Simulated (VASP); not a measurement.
# HgTe (Cm) in VASP: single point with PBEsol

Aim: the single point of HgTe with PBEsol.

Everything below comes from runs of VASP 6.6.1. Logs are shortened: lines on timing, memory, paths and dates and some standing lists are left out, and cuts for length are marked.

**1. The cell of the first run**

Symmetry: Cm, No. 8, monoclinic system. The conventional cell has a = 8.207 Å, b = 4.805 Å, c = 4.791 Å, α = 90.00°, β = 125.42°, γ = 90.00°. Within 3.7 Å of Hg (site symmetry m) lie 4 Te at 2.81 to 3.07 Å. Within 3.7 Å of Te (site symmetry m) lie 4 Hg at 2.81 to 3.07 Å.

**2. Single point, PBEsol (strained and its atoms moved)**

File INCAR:

```
  ALGO = Normal
  EDIFF = 1E-6
  ENCUT = 520
  GGA = PS
  ISIF = 2
  ISMEAR = 0
  LASPH = T
  LCHARG = T
  LELF = T
  LREAL = F
  LVHAR = T
  LWAVE = F
  NBANDS = 16
  NELM = 60
  PREC = Accurate
  SIGMA = 0.1
```

File KPOINTS:

```
k-points
0
Gamma
  10 10 10
```

File POSCAR:

```
HgTe
1.0
   -0.0015150450      3.3988584000      3.3505059000
    3.3863512200      0.0109921350      3.3379987200
    3.3973433550      3.3973433550      0.0000000000
Hg Te
1 1
Direct
   -0.0184643672     -0.0122444603      0.0153544137
    0.7684643672      0.7622444603      0.7346455863
```

Potentials or basis: VASP PAW PBE potentials, release 64 (Hg, Te).

The run is started by

```sh
$ cat potpaw_PBE.64/Hg/POTCAR potpaw_PBE.64/Te/POTCAR > POTCAR
$ mpirun -np 1 vasp_std > vasp.out
```

OUTCAR:

```text
EDIFF = 1E-6
   ENCUT = 520
   GGA = PS
   ISIF = 2
   ISMEAR = 0
   LASPH = T
   LREAL = F
   NELM = 60
   PREC = Accurate

 ion  position               nearest neighbor table
   1  0.982  0.988  0.015-   2 2.81   2 2.81   2 3.01   2 3.07
   2  0.768  0.762  0.735-   1 2.81   1 2.81   1 3.01   1 3.07

  LATTYP: Found a base centered monoclinic cell.
 ALAT       =     8.2070116196
 B/A-ratio  =     0.5854224743
 C/A-ratio  =     0.5837913928
 COS(beta)  =    -0.5795087351

  Lattice vectors:

 A1 = (  -3.3863512200,  -0.0109921350,  -3.3379987200)
 A2 = (   0.0109921350,   3.3863512200,  -3.3379987200)
 A3 = (   3.3878662650,  -3.3878662650,  -0.0125071800)

Analysis of symmetry for initial positions (statically):
=====================================================================
 Subroutine PRICEL returns:
 Original cell was already a primitive cell.

 Routine SETGRP: Setting up the symmetry group for a
 base centered monoclinic supercell.

 Subroutine GETGRP returns: Found  2 space group operations
 (whereof  2 operations were pure point group operations)
 out of a pool of  4 trial point group operations.

The static configuration has the point symmetry C_1h.

Analysis of symmetry for dynamics (positions and initial velocities):
=====================================================================
 Subroutine PRICEL returns:
 Original cell was already a primitive cell.

 Routine SETGRP: Setting up the symmetry group for a
 base centered monoclinic supercell.

 Subroutine GETGRP returns: Found  2 space group operations
 (whereof  2 operations were pure point group operations)
 out of a pool of  4 trial point group operations.

The dynamic configuration has the point symmetry C_1h.

 Subroutine INISYM returns: Found  2 space group operations
 (whereof  2 operations are pure point group operations),
 and found     1 'primitive' translations

----------------------------------------------------------------------------------------

                                     Primitive cell

  volume of cell :      76.9825

  direct lattice vectors                    reciprocal lattice vectors
    -0.001515045  3.398858400  3.350505900    -0.147310558  0.147310558  0.148959323
     3.386351220  0.010992135  3.337998720     0.147862517 -0.147862517  0.150063242
[... 75 lines left out ...]
 SYSTEM =  unknown system
   PREC   = accura    normal or accurate (medium, high low for compatibility)
   ISTART =      0    job   : 0-new  1-cont  2-samecut
   ICHARG =      2    charge: 1-file 2-atom 10-const
   ISPIN  =      1    spin polarized calculation?
   LNONCOLLINEAR =      F non collinear calculations
   LSORBIT =      F    spin-orbit coupling
   LASPH  =      T    aspherical Exc in radial PAW
   ENCUT  =  520.0 eV  38.22 Ry    6.18 a.u.   8.87  8.84  8.93*2*pi/ulx,y,z
   NELM   =     60;   NELMIN=  2; NELMDL= -5     # of ELM steps
   EDIFF  = 0.1E-05   stopping-criterion for ELM
   LREAL  =      F    real-space projection
   EDIFFG = 0.1E-04   stopping-criterion for IOM
   NSW    =      0    number of steps for IOM
   IBRION =     -1    ionic relax: 0-MD 1-quasi-New 2-CG
   NFREE  =      0    steps in history (QN), initial steepest desc. (CG)
   ISIF   =      2    stress and relaxation
   ISYM   =      2    0-nonsym 1-usesym 2-fastsym
   POTIM  = 0.5000    time-step for ionic-motion
   TEBEG  =    0.0;   TEEND  =   0.0 temperature during run
   PSTRESS=    0.0 pullay stress
   NELECT =      18.0000    total number of electrons
   NUPDOWN=      -1.0000    fix difference up-down
   EMIN   =  10.00;   EMAX   =-10.00  energy-range for DOS
   EFERMI =   0.00;   METHOD = LEGACY
   ISMEAR =     0;   SIGMA  =   0.10  broadening in eV -4-tet -1-fermi 0-gaus
   EFERMI_NEDOS =   21; number of points for ismear=-14 and -15
   IALGO  =     38    algorithm
   IMIX   =      4    mixing-type and parameters
     AMIX     =   0.40;   BMIX     =  1.00
     AMIX_MAG =   1.60;   BMIX_MAG =  1.00
  volume/ion in A,a.u.               =      38.49       259.75
  Fermi-wavevector in a.u.,A,eV,Ry     =   1.008560  1.905902 13.839756  1.017193
  Thomas-Fermi vector in A             =   2.141434
   LORBIT       =      0    0 simple, 1 ext, 2 COOP (PROOUT), +10 PAW based schemes
   GGA     = PS    functional components
   LHFCALC =     F    Hartree Fock is set to
   AEXX    =    0.0000 exact exchange contribution
   IVDW    =     0    specifies the selected vdW correction
   LEPSILON=     F    determine dielectric tensor
   LRPA    =     F    only Hartree local field effects (RPA)
 non-spin polarized calculation
 Gauss-broadening in eV      SIGMA  =   0.10
  energy-cutoff  :      520.00
  volume of cell :       76.98
 maximum number of plane-waves:      2096
   NGX = 17   NGY = 17   NGZ = 17

 number of electron      18.0000000 magnetization

 Free energy of the ion-electron system (eV)
  ---------------------------------------------------
  ext. energy  EPLUGINS =         0.00000000
  ---------------------------------------------------
  free energy    TOTEN  =        -4.24373033 eV

  energy without entropy =       -4.24352493  energy(sigma->0) =       -4.24362763

 E-fermi :   1.7768     XC(G=0):  -8.3470

 val. band max:        1.7627251547   @ k =   0.0000   0.0000   0.0000
 cond. band min:       2.0372764904   @ k =   0.1000  -0.0000   0.0000
 fundamental gap:      0.2745513357
 Fermi energy:         1.7768456354

 k-point     1 :       0.0000    0.0000    0.0000
  band No.  band energies     occupation
      1      -9.5450      2.00000
      2      -5.1678      2.00000
      3      -5.0471      2.00000
      4      -4.8990      2.00000
      5      -4.6576      2.00000
      6      -4.6170      2.00000
[... 433 lines left out ...]
      3      -4.9728      2.00000
      4      -4.6604      2.00000
      5      -4.6439      2.00000
      6      -4.4463      2.00000
[... 8 lines left out ...]
     15      10.6428      0.00000
     16      11.7332      0.00000

 [... further k-points ...]
[... 5 lines left out ...]
  --------------------------------------------------------------------------------------
  -------------------------------------------------------------------------------------
  Total       -1.4502596     -1.4502596     -1.4334253      0.2837952     -0.0186963      0.0186963
  in kB      -30.1831534    -30.1831534    -29.8327938      5.9064141     -0.3891122      0.3891128
  external PRESSURE =     -30.0663669 kB  Pullay stress =       0.0000000 kB

 VOLUME and BASIS-vectors are now :
 -----------------------------------------------------------------------------
  energy-cutoff  :      520.00
  volume of cell :       76.98
      direct lattice vectors                 reciprocal lattice vectors
    -0.001515045  3.398858400  3.350505900    -0.147310558  0.147310558  0.148959323
     3.386351220  0.010992135  3.337998720     0.147862517 -0.147862517  0.150063242
     3.397343355  3.397343355  0.000000000     0.146897840  0.147449800 -0.149511282

 POSITION                                       TOTAL-FORCE (eV/Angst)
 -----------------------------------------------------------------------------------
      3.39556      3.39912      6.58577        -0.015566      0.015566      0.388298
      5.07591      5.11612      5.11912         0.015566     -0.015566     -0.388298
 -----------------------------------------------------------------------------------
    total drift:                                0.000059     -0.000059      0.000074

  FREE ENERGIE OF THE ION-ELECTRON SYSTEM (eV)
  ---------------------------------------------------
  free  energy   TOTEN  =        -4.2437303331 eV

  energy  without entropy=       -4.2435249308  energy(sigma->0) =       -4.24362763
```

OSZICAR:

```text
N       E                     dE             d eps       ncg     rms          rms(c)
DAV:   1     0.102339207360E+03    0.10234E+03   -0.78141E+03  9032   0.957E+02
DAV:   2    -0.638122292579E+00   -0.10298E+03   -0.96097E+02 10432   0.221E+02
DAV:   3    -0.443691936985E+01   -0.37988E+01   -0.37889E+01 11200   0.439E+01
DAV:   4    -0.447445843154E+01   -0.37539E-01   -0.37536E-01 13464   0.389E+00
DAV:   5    -0.447455576622E+01   -0.97335E-04   -0.97334E-04 11912   0.192E-01    0.590E+00
DAV:   6    -0.425494664504E+01    0.21961E+00   -0.43690E-01 10784   0.829E+00    0.492E+00
DAV:   7    -0.424583179582E+01    0.91148E-02   -0.85082E-02 10744   0.190E+00    0.203E+00
DAV:   8    -0.424394059808E+01    0.18912E-02   -0.77306E-03 10560   0.964E-01    0.457E-01
DAV:   9    -0.424370436966E+01    0.23623E-03   -0.77415E-04 11832   0.283E-01    0.687E-02
DAV:  10    -0.424372129752E+01   -0.16928E-04   -0.87664E-05 10688   0.838E-02    0.438E-02
DAV:  11    -0.424373017394E+01   -0.88764E-05   -0.15292E-05 11352   0.227E-02    0.109E-02
DAV:  12    -0.424373033308E+01   -0.15914E-06   -0.18933E-06 10304   0.820E-03
   1 F= -.42437303E+01 E0= -.42436276E+01  d E =-.205402E-03
```

Run time: 96 s. Hardware: 1 thread of Intel Xeon Platinum 8559C (Emerald Rapids), shared host; peak memory 0.48 GiB.

What came out:

```
Free energy   : -4.2437 eV
Pressure      : -3.0 GPa
Largest force : 0.389 eV/Å
```

Forces on the atoms (eV/Å):
```
Hg  -0.016  0.016  0.388
Te   0.016 -0.016 -0.388
```

Levels at points of the mesh, in eV from the Fermi level:
```csv
k point,band 7,band 8,band 9,band 10,band 11,band 12
"(0.00, 0.00, 0.00)",-1.22,-0.30,-0.05,-0.01,4.22,4.28
"(0.50, 0.00, 0.00)",-4.49,-1.02,-0.61,0.27,4.61,5.19
"(0.00, 0.50, 0.00)",-4.62,-1.10,-0.62,0.37,4.53,5.31
"(0.50, 0.50, 0.00)",-4.80,-1.99,-1.85,1.51,2.73,7.59
"(0.00, 0.00, 0.50)",-5.08,-1.08,-0.73,0.81,4.67,5.48
"(0.50, 0.00, 0.50)",-4.93,-1.87,-1.79,1.78,2.59,7.51
```

Caveat: the cell differs from its parent crystal (strained and its atoms moved); the PAW data sets were made with another functional, which shifts forces and pressure a little; spin-orbit coupling is left out, which moves the levels of the heavy elements.
